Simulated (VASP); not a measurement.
# Al in VASP: single point with PBEsol

Aim: the single point of Al with PBEsol.

Program: VASP 6.6.1. These are calculated values, not measurements. Logs are shortened: lines on timing, memory, paths and dates and some standing lists are left out, and cuts for length are marked.

## (1) The cell of the first run

The cell holds a slab with vacuum, 6 atoms: a = 4.106 Å, b = 4.106 Å, c = 22.066 Å, α = 90.00°, β = 90.00°, γ = 90.00°.

## (2) Single point, PBEsol

File INCAR:

```
PREC = Accurate
ENCUT = 400
EDIFF = 1E-6
ISMEAR = 1
SIGMA = 0.1
LREAL = F
LASPH = T
NELM = 120
ALGO = Normal
ISIF = 2
LWAVE = F
LCHARG = F
LDIPOL = T
IDIPOL = 3
DIPOL = 0.5 0.5 0.639
GGA = PS
NBANDS = 18
GGA_COMPAT = F
NELMDL = -8
```

File KPOINTS:

```
regular mesh
0
Gamma
  8 8 1
```

File POSCAR:

```
Al
1.0
    4.1063487249      0.0000000000      0.0000000000
    0.0000000000      4.1063487249      0.0000000000
    0.0000000000      0.0000000000     22.0658479755
Al
6
Direct
    0.5000000000      0.0000000000      0.5495214237
    0.0000000000      0.5000000000      0.5495214237
    0.0000000000      1.0000000000      0.6386600808
    0.5000000000      0.5000000000      0.6413866833
    0.5000000000      1.0000000000      0.7283777741
    0.0000000000      0.5000000000      0.7283777741
```

Potentials or basis: VASP PAW PBE potentials, release 64 (Al).

On the command line:

```sh
cat potpaw_PBE.64/Al/POTCAR > POTCAR
mpirun -np 1 vasp_std > vasp.out
```

OUTCAR:

```text
PREC = Accurate
   ENCUT = 400
   EDIFF = 1E-6
   ISMEAR = 1
   LREAL = F
   LASPH = T
   NELM = 120
   ISIF = 2
   GGA = PS
   NELMDL = -8

 ion  position               nearest neighbor table
   1  0.500  0.000  0.550-   3 2.84   3 2.84   4 2.89   4 2.89   2 2.90   2 2.90   2 2.90   2 2.90

   2  0.000  0.500  0.550-   3 2.84   3 2.84   4 2.89   4 2.89   1 2.90   1 2.90   1 2.90   1 2.90

   3  0.000  0.000  0.639-   1 2.84   2 2.84   2 2.84   1 2.84   5 2.85   6 2.85   6 2.85   5 2.85
                             4 2.90   4 2.90   4 2.90   4 2.90
   4  0.500  0.500  0.641-   5 2.81   6 2.81   5 2.81   6 2.81   1 2.89   1 2.89   2 2.89   2 2.89
                             3 2.90   3 2.90   3 2.90   3 2.90
   5  0.500  0.000  0.728-   4 2.81   4 2.81   3 2.85   3 2.85   6 2.90   6 2.90   6 2.90   6 2.90

   6  0.000  0.500  0.728-   4 2.81   4 2.81   3 2.85   3 2.85   5 2.90   5 2.90   5 2.90   5 2.90

  LATTYP: Found a simple tetragonal cell.
 ALAT       =     4.1063487249
 C/A-ratio  =     5.3735932951

  Lattice vectors:

 A1 = (   4.1063487249,   0.0000000000,   0.0000000000)
 A2 = (   0.0000000000,   4.1063487249,   0.0000000000)
 A3 = (   0.0000000000,   0.0000000000,  22.0658479755)

Analysis of symmetry for initial positions (statically):
=====================================================================
 Subroutine PRICEL returns:
 Original cell was already a primitive cell.

 Routine SETGRP: Setting up the symmetry group for a
 simple tetragonal supercell.

 Subroutine GETGRP returns: Found  8 space group operations
 (whereof  8 operations were pure point group operations)
 out of a pool of 16 trial point group operations.

The static configuration has the point symmetry C_4v.

Analysis of symmetry for dynamics (positions and initial velocities):
=====================================================================
 Subroutine PRICEL returns:
 Original cell was already a primitive cell.

 Routine SETGRP: Setting up the symmetry group for a
 simple tetragonal supercell.

 Subroutine GETGRP returns: Found  8 space group operations
 (whereof  8 operations were pure point group operations)
 out of a pool of 16 trial point group operations.

The dynamic configuration has the point symmetry C_4v.

 Subroutine INISYM returns: Found  8 space group operations
 (whereof  8 operations are pure point group operations),
 and found     1 'primitive' translations

[... 100 lines left out ...]
   POTIM  = 0.5000    time-step for ionic-motion
   TEBEG  =    0.0;   TEEND  =   0.0 temperature during run
   PSTRESS=    0.0 pullay stress
   NELECT =      18.0000    total number of electrons
   NUPDOWN=      -1.0000    fix difference up-down
   EMIN   =  10.00;   EMAX   =-10.00  energy-range for DOS
   EFERMI =   0.00;   METHOD = LEGACY
   ISMEAR =     1;   SIGMA  =   0.10  broadening in eV -4-tet -1-fermi 0-gaus
   EFERMI_NEDOS =   21; number of points for ismear=-14 and -15
   IALGO  =     38    algorithm
   IMIX   =      4    mixing-type and parameters
     AMIX     =   0.40;   BMIX     =  1.00
     AMIX_MAG =   1.60;   BMIX_MAG =  1.00
  volume/ion in A,a.u.               =      62.01       418.48
  Fermi-wavevector in a.u.,A,eV,Ry     =   0.596515  1.127250  4.841368  0.355830
  Thomas-Fermi vector in A             =   1.646890
   LORBIT       =      0    0 simple, 1 ext, 2 COOP (PROOUT), +10 PAW based schemes
   GGA     = PS    functional components
   LHFCALC =     F    Hartree Fock is set to
   AEXX    =    0.0000 exact exchange contribution
   IVDW    =     0    specifies the selected vdW correction
   LEPSILON=     F    determine dielectric tensor
   LRPA    =     F    only Hartree local field effects (RPA)
 non-spin polarized calculation
 Methfessel and Paxton  Order N= 1 SIGMA  =   0.10
  energy-cutoff  :      400.00
  volume of cell :      372.08
 maximum number of plane-waves:      6804
 NGX is ok and might be reduce to    28

 dipolmoment           0.000000      0.000000     -0.000152 electrons x Angstroem

 number of electron      17.9999999 magnetization

 dipolmoment           0.000000      0.000000      0.001032 electrons x Angstroem

 Free energy of the ion-electron system (eV)
  ---------------------------------------------------
  ext. energy  EPLUGINS =         0.00000000
  ---------------------------------------------------
  free energy    TOTEN  =       -22.17193024 eV

  energy without entropy =      -22.17215408  energy(sigma->0) =      -22.17200485

 E-fermi :  -1.1961     XC(G=0):  -3.6519

 val. band max:       -1.2596431204   @ k =   0.3750   0.2500   0.0000
 cond. band min:      -1.1414720006   @ k =   0.1250   0.0000   0.0000
 fundamental gap:      0.1181711198
 Fermi energy:        -1.1961488471

 k-point     1 :       0.0000    0.0000    0.0000
  band No.  band energies     occupation
      1     -11.3537      2.00000
      2      -9.0273      2.00000
      3      -5.5897      2.00000
      4      -3.4337      2.00000
      5      -3.4337      2.00000
      6      -2.6115      2.00000
[... 292 lines left out ...]
      5      -4.8777      2.00000
      6      -4.8777      2.00000
[... 10 lines left out ...]
     17       5.1837      0.00000
     18       5.1837      0.00000

------------------------ aborting loop because EDIFF is reached ----------------------------------------

 vacuum level on the upper side and lower side of the slab       (xc-potential included)        -0.108        -0.120

  FORCE on cell =-STRESS in cart. coord.  units (eV):
  Direction    XX          YY          ZZ          XY          YZ          ZX
  --------------------------------------------------------------------------------------
  -------------------------------------------------------------------------------------
  Total       -5.0470020     -5.0470020      0.5031674      0.0000000     -0.0000000      0.0000000
  in kB      -21.7326047    -21.7326047      2.1666603      0.0000000     -0.0000000      0.0000000
  external PRESSURE =     -13.7661830 kB  Pullay stress =       0.0000000 kB

 VOLUME and BASIS-vectors are now :
 -----------------------------------------------------------------------------
  energy-cutoff  :      400.00
  volume of cell :      372.08
      direct lattice vectors                 reciprocal lattice vectors
     4.106348725  0.000000000  0.000000000     0.243525347  0.000000000  0.000000000
     0.000000000  4.106348725  0.000000000     0.000000000  0.243525347  0.000000000
     0.000000000  0.000000000 22.065847975     0.000000000  0.000000000  0.045318902

 POSITION                                       TOTAL-FORCE (eV/Angst)
 -----------------------------------------------------------------------------------
      2.05317      0.00000     12.12566         0.000000     -0.000000     -0.007316
      0.00000      2.05317     12.12566         0.000000      0.000000     -0.007316
      0.00000      0.00000     14.09258         0.000000      0.000000      0.018722
      2.05317      2.05317     14.15274         0.000000     -0.000000     -0.258854
      2.05317      0.00000     16.07227         0.000000     -0.000000      0.127382
      0.00000      2.05317     16.07227         0.000000     -0.000000      0.127382
 -----------------------------------------------------------------------------------
    total drift:                               -0.000000     -0.000000      0.000009

  FREE ENERGIE OF THE ION-ELECTRON SYSTEM (eV)
  ---------------------------------------------------
  free  energy   TOTEN  =       -22.1719302370 eV

  energy  without entropy=      -22.1721540756  energy(sigma->0) =      -22.17200485

 vacuum level on the upper side and lower side of the slab         3.320         3.307
```

It took 1.8 min on 1 thread of Intel Xeon 8481C, shared host; peak memory 0.33 GiB.

What came out:

```yaml
Free_energy: -22.1719 eV
Largest_force: 0.259 eV/Å
Band_gap_on_the_k_mesh: zero (bands 9 and 10 overlap by 1.86 eV)
```

Forces in eV/Å, atoms in the order of the input:
```
Al   0.000  0.000 -0.007
Al   0.000  0.000 -0.007
Al   0.000  0.000  0.019
Al   0.000  0.000 -0.259
Al   0.000  0.000  0.127
Al   0.000  0.000  0.127
```

Levels at points of the mesh, in eV from the Fermi level:
```
           k point  band 6  band 7  band 8  band 9  band 10  band 11  band 12  band 13
(0.00, 0.00, 0.00)   -1.42   -1.16   -0.72   -0.07    -0.07     1.29     1.39     2.44
(0.50, 0.00, 0.00)   -2.28   -0.22   -0.22    0.58     0.58     1.14     1.14     1.94
(0.50, 0.50, 0.00)   -3.68   -3.48   -3.48   -0.61    -0.61     0.32     0.32     2.17
```

Caveat: the PAW data sets were made with another functional, which shifts forces and pressure a little.

The gap in the log of VASP goes by the Fermi energy; the results here count the filled bands.